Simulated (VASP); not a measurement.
Set up this calculation in VASP 6.6.1, as the native input.

| Property | Result |
| --- | --- |
| Task | single point |
| Functional | LDA |
| Potentials or basis | VASP PAW LDA potentials, release 64 (Al, N) |
| Cutoff | 600 eV |
| k mesh | 9 × 9 × 6 |
| Occupations | gaussian, width 0.02 eV |
| Spin | no spin polarisation |
| Dipole correction | no |
| Further INCAR settings | ALGO = Normal; EDIFF = 1e-06; NBANDS = 16 |

The structure of AlN lies in POSCAR:

```
AlN
1.0
    3.0886169133      0.0000000000      0.0000000000
   -1.5443084567      2.6748207095      0.0000000000
    0.0000000000      0.0000000000      4.9431887038
Al N
2 2
Direct
    0.6666666667      0.3333333333      0.4990092647
    0.3333333333      0.6666666667      0.9990092647
    0.6666666667      0.3333333333      0.8809907353
    0.3333333333      0.6666666667      0.3809907353
```

The input as run:

INCAR

```
SYSTEM = AlN
PREC     = Accurate       ! precision mode
ENCUT    = 600            ! plane-wave cutoff, eV
EDIFF    = 1E-6           ! SCF threshold, eV
ISMEAR   = 0              ! smearing method
SIGMA    = 0.02           ! smearing width, eV
LREAL    = .FALSE.        ! projectors in reciprocal space
LASPH    = .TRUE.         ! aspherical terms in the spheres
NELM     = 120            ! most SCF steps
ALGO     = Normal         ! electronic algorithm
ISIF     = 2              ! what is computed and relaxed
LWAVE    = .FALSE.        ! write WAVECAR
LCHARG   = .FALSE.        ! write CHGCAR
GGA      = CA             ! functional
NBANDS   = 16             ! bands
GGA_COMPAT= .FALSE.
```

KPOINTS

```
Automatic mesh
0
G
  9 9 6
  0 0 0
```

Potentials or basis: VASP PAW LDA potentials, release 64 (Al, N).

The run is started by

```console
$ cat potpaw_LDA.64/Al/POTCAR potpaw_LDA.64/N/POTCAR > POTCAR
$ mpirun -np 1 vasp_std > vasp.out
```

It gave:

```json
{
  "Pressure": "0.5 GPa",
  "Band gap on the k mesh": "4.42 eV"
}
```

Wall time 18 s on 1 thread of Intel Xeon 8481C, on a shared host, peak memory 0.17 GiB.
